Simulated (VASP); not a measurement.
# ZnS (F-43m) in VASP: single point with PBE

Aim: the single point of ZnS with PBE.

Program: VASP 6.6.1. These are calculated values, not measurements. Logs are shortened: lines on timing, memory, paths and dates and some standing lists are left out, and cuts for length are marked.

**1. The cell of the first run**

Symmetry: F-43m, No. 216, cubic system. Conventional cell: a = 5.444 Å, b = 5.444 Å, c = 5.444 Å, α = 90.00°, β = 90.00°, γ = 90.00°. Within 3.1 Å of Zn (site symmetry -43m) lie 4 S at 2.36 Å. S (site symmetry -43m) has 4 Zn at 2.36 Å within 3.1 Å.

**2. Single point, PBE**

Contents of INCAR:

```
ALGO = Normal ; EDIFF = 1E-6
ENCUT = 500 ; GGA = PE
GGA_COMPAT = F ; ISIF = 2
ISMEAR = 0 ; LASPH = T
LCHARG = F ; LREAL = F
LWAVE = F ; NBANDS = 26
NELM = 120 ; PREC = Accurate
SIGMA = 0.1
```

Contents of KPOINTS:

```
k-points
0
Gamma
  6 4 6
```

Contents of POSCAR:

```
ZnS
1.0
    3.8492408522      0.0000000000      0.0000000000
    0.0000000000      5.4436486850      0.0000000000
    0.0000000000      0.0000000000      3.8492408844
Zn S
2 2
Direct
    0.0000000000      0.0000000000      0.0000000000
    0.5000000000      0.5000000000      0.5000048000
    0.5000000000      0.2500000000      0.0000000000
    0.0000000000      0.7500000000      0.5000048000
```

Potentials or basis: VASP PAW PBE potentials, release 64 (Zn, S).

The run is started by

```
$ cat potpaw_PBE.64/Zn/POTCAR potpaw_PBE.64/S/POTCAR > POTCAR
$ mpirun -np 1 vasp_std > vasp.out
```

OUTCAR:

```text
EDIFF = 1E-6
   ENCUT = 500
   GGA = PE
   ISIF = 2
   ISMEAR = 0
   LASPH = T
   LREAL = F
   NELM = 120
   PREC = Accurate

 ion  position               nearest neighbor table
   1  0.000  0.000  0.000-   4 2.36   3 2.36   3 2.36   4 2.36
   2  0.500  0.500  0.500-   3 2.36   4 2.36   4 2.36   3 2.36
   3  0.500  0.250  0.000-   2 2.36   1 2.36   1 2.36   2 2.36
   4  0.000  0.750  0.500-   1 2.36   2 2.36   2 2.36   1 2.36

  LATTYP: Found a simple tetragonal cell.
 ALAT       =     3.8492408522
 C/A-ratio  =     1.4142135798

  Lattice vectors:

 A1 = (  -3.8492408522,   0.0000000000,   0.0000000000)
 A2 = (   0.0000000000,   0.0000000000,   3.8492408844)
 A3 = (   0.0000000000,   5.4436486850,   0.0000000000)

Analysis of symmetry for initial positions (statically):
=====================================================================
 Subroutine PRICEL returns following result:

  LATTYP: Found a face centered cubic cell.
 ALAT       =     5.4436355982

  Lattice vectors:

 A1 = (  -1.9246204261,   2.7218243425,   1.9246019658)
 A2 = (   0.0000000000,   0.0000000000,   3.8492408844)
 A3 = (   1.9246204261,   2.7218243425,   1.9246389186)

   2 primitive cells build up your supercell.

 Routine SETGRP: Setting up the symmetry group for a
 simple tetragonal supercell.

 Subroutine GETGRP returns: Found  8 space group operations
 (whereof  8 operations were pure point group operations)
 out of a pool of 16 trial point group operations.

The static configuration has the point symmetry D_2d.

Analysis of symmetry for dynamics (positions and initial velocities):
=====================================================================
 Subroutine PRICEL returns following result:

  LATTYP: Found a face centered cubic cell.
 ALAT       =     5.4436355982

  Lattice vectors:

 A1 = (  -1.9246204261,   2.7218243425,   1.9246019658)
 A2 = (   0.0000000000,   0.0000000000,   3.8492408844)
 A3 = (   1.9246204261,   2.7218243425,   1.9246389186)

   2 primitive cells build up your supercell.

 Routine SETGRP: Setting up the symmetry group for a
 simple tetragonal supercell.

 Subroutine GETGRP returns: Found  8 space group operations
 (whereof  8 operations were pure point group operations)
 out of a pool of 16 trial point group operations.

The dynamic configuration has the point symmetry D_2d.

 Subroutine INISYM returns: Found  8 space group operations
 (whereof  8 operations are pure point group operations),
 and found     2 'primitive' translations

----------------------------------------------------------------------------------------

                                     Primitive cell

  volume of cell :      40.3283

  direct lattice vectors                    reciprocal lattice vectors
    -1.924620426  2.721824343  1.924601966    -0.259791486  0.183700319  0.000000000
     0.000000000  0.000000000  3.849240884    -0.000002494 -0.183700319  0.259791484
     1.924620426  2.721824343  1.924638919     0.259791486  0.183700319  0.000000000

  length of vectors
     3.849231646  3.849240884  3.849250122     0.318178288  0.318178287  0.318178288

  position of ions in fractional coordinates (direct lattice)
     0.000000000  0.000000000  0.000000000
     0.750000000  0.750004800  0.750000000

  ion indices of the primitive-cell ions
   primitive index   ion index
                 1           1
                 2           4

----------------------------------------------------------------------------------------

 KPOINTS: k-points

Automatic generation of k-mesh.
 Grid dimensions read from file:
 generate k-points for:    6    4    6

 Generating k-lattice:

  Cartesian coordinates                     Fractional coordinates (reciprocal lattice)
     0.043298581  0.000000000  0.000000000     0.166666667  0.000000000  0.000000000
     0.000000000  0.045925080  0.000000000     0.000000000  0.250000000  0.000000000
     0.000000000  0.000000000  0.043298581     0.000000000  0.000000000  0.166666667

  Length of vectors
     0.043298581  0.045925080  0.043298581

  Shift w.r.t. Gamma in fractional coordinates (k-lattice)
     0.000000000  0.000000000  0.000000000

 Subroutine IBZKPT returns following result:
 ===========================================

 Found     30 irreducible k-points:

 Following reciprocal coordinates:
            Coordinates               Weight
  0.000000  0.000000  0.000000      1.000000
  0.166667  0.000000  0.000000      4.000000
  0.333333  0.000000  0.000000      4.000000
  0.500000  0.000000  0.000000      2.000000
  0.000000  0.250000  0.000000      2.000000
  0.166667  0.250000  0.000000      8.000000
[... 16 lines left out ...]
  0.500000  0.000000  0.333333      4.000000
  0.333333  0.250000  0.333333      8.000000
 [... further k-points ...]
   k-points           NKPTS =     30   k-points in BZ     NKDIM =     30   number of bands    NBANDS=     26
   number of dos      NEDOS =    301   number of ions     NIONS =      4
   total plane-waves  NPLWV =  31360
   dimension x,y,z NGX =    28 NGY =   40 NGZ =   28
   dimension x,y,z NGXF=    56 NGYF=   80 NGZF=   56
   ions per type =               2   2
   NGX,Y,Z   is equivalent  to a cutoff of  12.09, 12.22, 12.09 a.u.
   NGXF,Y,Z  is equivalent  to a cutoff of  24.19, 24.43, 24.19 a.u.
 SYSTEM =  unknown system
   PREC   = accura    normal or accurate (medium, high low for compatibility)
   ISTART =      0    job   : 0-new  1-cont  2-samecut
   ICHARG =      2    charge: 1-file 2-atom 10-const
   ISPIN  =      1    spin polarized calculation?
   LNONCOLLINEAR =      F non collinear calculations
   LSORBIT =      F    spin-orbit coupling
   LASPH  =      T    aspherical Exc in radial PAW
   ENCUT  =  500.0 eV  36.75 Ry    6.06 a.u.   7.02  9.93  7.02*2*pi/ulx,y,z
   NELM   =    120;   NELMIN=  2; NELMDL= -5     # of ELM steps
   EDIFF  = 0.1E-05   stopping-criterion for ELM
   LREAL  =      F    real-space projection
   EDIFFG = 0.1E-04   stopping-criterion for IOM
   NSW    =      0    number of steps for IOM
   IBRION =     -1    ionic relax: 0-MD 1-quasi-New 2-CG
   NFREE  =      0    steps in history (QN), initial steepest desc. (CG)
   ISIF   =      2    stress and relaxation
   ISYM   =      2    0-nonsym 1-usesym 2-fastsym
   POTIM  = 0.5000    time-step for ionic-motion
   TEBEG  =    0.0;   TEEND  =   0.0 temperature during run
   PSTRESS=    0.0 pullay stress
   NELECT =      36.0000    total number of electrons
   NUPDOWN=      -1.0000    fix difference up-down
   EMIN   =  10.00;   EMAX   =-10.00  energy-range for DOS
   EFERMI =   0.00;   METHOD = LEGACY
   ISMEAR =     0;   SIGMA  =   0.10  broadening in eV -4-tet -1-fermi 0-gaus
   EFERMI_NEDOS =   21; number of points for ismear=-14 and -15
   IALGO  =     38    algorithm
   IMIX   =      4    mixing-type and parameters
     AMIX     =   0.40;   BMIX     =  1.00
     AMIX_MAG =   1.60;   BMIX_MAG =  1.00
  volume/ion in A,a.u.               =      20.16       136.07
  Fermi-wavevector in a.u.,A,eV,Ry     =   1.251110  2.364256 21.296884  1.565277
  Thomas-Fermi vector in A             =   2.385073
   LORBIT       =      0    0 simple, 1 ext, 2 COOP (PROOUT), +10 PAW based schemes
   GGA     = PE    functional components
   LHFCALC =     F    Hartree Fock is set to
   AEXX    =    0.0000 exact exchange contribution
   IVDW    =     0    specifies the selected vdW correction
   LEPSILON=     F    determine dielectric tensor
   LRPA    =     F    only Hartree local field effects (RPA)
 non-spin polarized calculation
 Gauss-broadening in eV      SIGMA  =   0.10
  energy-cutoff  :      500.00
  volume of cell :       80.66
 maximum number of plane-waves:      2072
   NGX = 15   NGY = 19   NGZ = 15

 number of electron      35.9999936 magnetization

 Free energy of the ion-electron system (eV)
  ---------------------------------------------------
  ext. energy  EPLUGINS =         0.00000000
  ---------------------------------------------------
  free energy    TOTEN  =       -13.70251616 eV

  energy without entropy =      -13.70251616  energy(sigma->0) =      -13.70251616

 E-fermi :   2.3241     XC(G=0):  -9.5268

 val. band max:        1.9056951174   @ k =   0.0000   0.0000   0.0000
 cond. band min:       3.9241610934   @ k =   0.0000   0.0000   0.0000
 fundamental gap:      2.0184659760
 Fermi energy:         2.3240664209

 k-point     1 :       0.0000    0.0000    0.0000
  band No.  band energies     occupation
      1     -11.0844      2.00000
      2      -9.8991      2.00000
      3      -4.3570      2.00000
      4      -4.3490      2.00000
      5      -4.3490      2.00000
      6      -4.3490      2.00000
[... 18 lines left out ...]
     25      12.7315      0.00000
     26      13.6478      0.00000

 k-point     2 :       0.1667    0.0000    0.0000
  band No.  band energies     occupation
      1     -10.9517      2.00000
      2      -9.9020      2.00000
      3      -4.3492      2.00000
      4      -4.3284      2.00000
      5      -4.3181      2.00000
      6      -4.2987      2.00000
[... 18 lines left out ...]
     25      11.7972      0.00000
     26      12.4592      0.00000

 k-point     3 :       0.3333    0.0000    0.0000
  band No.  band energies     occupation
      1     -10.6099      2.00000
      2      -9.9739      2.00000
      3      -4.2977      2.00000
      4      -4.2737      2.00000
      5      -4.2560      2.00000
      6      -4.2393      2.00000
[... 18 lines left out ...]
     25      10.6520      0.00000
     26      10.9015      0.00000

 k-point     4 :       0.5000    0.0000    0.0000
  band No.  band energies     occupation
      1     -10.2216      2.00000
      2     -10.2216      2.00000
      3      -4.2293      2.00000
      4      -4.2293      2.00000
      5      -4.1995      2.00000
      6      -4.1995      2.00000
[... 18 lines left out ...]
     25       9.7921      0.00000
     26       9.7921      0.00000

 k-point     5 :       0.0000    0.2500    0.0000
  band No.  band energies     occupation
      1     -10.9346      2.00000
      2     -10.1016      2.00000
      3      -4.3717      2.00000
      4      -4.3656      2.00000
      5      -4.3117      2.00000
      6      -4.3117      2.00000
[... 18 lines left out ...]
     25      11.7138      0.00000
     26      11.9884      0.00000

 k-point     6 :       0.1667    0.2500    0.0000
  band No.  band energies     occupation
      1     -10.8149      2.00000
      2     -10.0751      2.00000
      3      -4.3344      2.00000
      4      -4.3060      2.00000
      5      -4.3020      2.00000
      6      -4.2993      2.00000
[... 427 lines left out ...]
 k-point    21 :       0.5000    0.5000    0.1667
  band No.  band energies     occupation
      1     -10.1254      2.00000
      2     -10.1254      2.00000
      3      -4.2333      2.00000
      4      -4.2333      2.00000
      5      -4.2041      2.00000
      6      -4.2041      2.00000
[... 18 lines left out ...]
     25      10.6977      0.00000
     26      10.6977      0.00000

 k-point    22 :       0.3333    0.0000    0.3333
  band No.  band energies     occupation
      1     -10.2375      2.00000
      2      -9.8949      2.00000
      3      -4.3800      2.00000
      4      -4.2514      2.00000
      5      -4.1237      2.00000
      6      -4.1236      2.00000
[... 18 lines left out ...]
     25      11.2183      0.00000
     26      11.6467      0.00000

 k-point    23 :       0.5000    0.0000    0.3333
  band No.  band energies     occupation
      1      -9.9849      2.00000
      2      -9.9849      2.00000
      3      -4.3273      2.00000
      4      -4.3273      2.00000
      5      -4.0733      2.00000
      6      -4.0733      2.00000
[... 18 lines left out ...]
     25      12.8428      0.00000
     26      12.8530      0.00000

 k-point    24 :       0.3333    0.2500    0.3333
  band No.  band energies     occupation
      1     -10.1834      2.00000
      2      -9.9406      2.00000
      3      -4.3002      2.00000
      4      -4.2452      2.00000
      5      -4.1597      2.00000
      6      -4.0999      2.00000
[... 18 lines left out ...]
     25      11.3226      0.00000
     26      11.5868      0.00000

 [... further k-points ...]
[... 5 lines left out ...]
  --------------------------------------------------------------------------------------
  -------------------------------------------------------------------------------------
  Total        0.0699225      0.0559516      0.0699225      0.0000000      0.0000000      0.0000000
  in kB        1.3889517      1.1114326      1.3889517      0.0000000      0.0000000      0.0000000
  external PRESSURE =       1.2964453 kB  Pullay stress =       0.0000000 kB

 VOLUME and BASIS-vectors are now :
 -----------------------------------------------------------------------------
  energy-cutoff  :      500.00
  volume of cell :       80.66
      direct lattice vectors                 reciprocal lattice vectors
     3.849240852  0.000000000  0.000000000     0.259791486  0.000000000  0.000000000
     0.000000000  5.443648685  0.000000000     0.000000000  0.183700319  0.000000000
     0.000000000  0.000000000  3.849240884     0.000000000  0.000000000  0.259791484

 POSITION                                       TOTAL-FORCE (eV/Angst)
 -----------------------------------------------------------------------------------
      0.00000      0.00000      0.00000         0.000000      0.000000     -0.000000
      1.92462      2.72182      1.92464        -0.000000      0.000000     -0.000000
      1.92462      1.36091      0.00000        -0.000000     -0.000000      0.000000
      0.00000      4.08274      1.92464         0.000000     -0.000000      0.000000
 -----------------------------------------------------------------------------------
    total drift:                                0.000000      0.000001     -0.012287

  FREE ENERGIE OF THE ION-ELECTRON SYSTEM (eV)
  ---------------------------------------------------
  free  energy   TOTEN  =       -13.7025161644 eV

  energy  without entropy=      -13.7025161643  energy(sigma->0) =      -13.70251616
```

It took 35 s on 1 thread of AMD EPYC 7R13 (Zen 3), shared host; peak memory 0.17 GiB.

What came out:

```
Free energy            : -13.7025 eV
Pressure               : 0.1 GPa
Band gap on the k mesh : 2.02 eV
```

Levels at points of the mesh, in eV from the valence-band top:
```csv
k point,band 14,band 15,band 16,band 17,band 18,band 19,band 20,band 21,band 22,band 23
"(0.00, 0.00, 0.00)",-2.14,-2.14,0.00,0.00,0.00,2.02,3.46,4.07,6.41,6.41
"(0.50, 0.00, 0.00)",-3.88,-2.43,-2.43,-0.87,-0.87,4.78,4.78,6.66,6.66,7.25
"(0.00, 0.50, 0.00)",-2.54,-1.19,-1.19,-1.19,-1.19,4.44,4.44,4.58,4.58,8.50
"(0.50, 0.50, 0.00)",-5.15,-0.83,-0.83,-0.83,-0.83,3.27,3.27,6.94,6.94,6.94
"(0.50, 0.00, 0.50)",-4.47,-2.14,-2.14,-2.14,-2.14,3.46,3.46,4.07,4.07,10.83
"(0.50, 0.50, 0.50)",-4.48,-2.64,-2.64,-2.63,-2.63,5.71,5.71,5.94,5.94,7.83
```
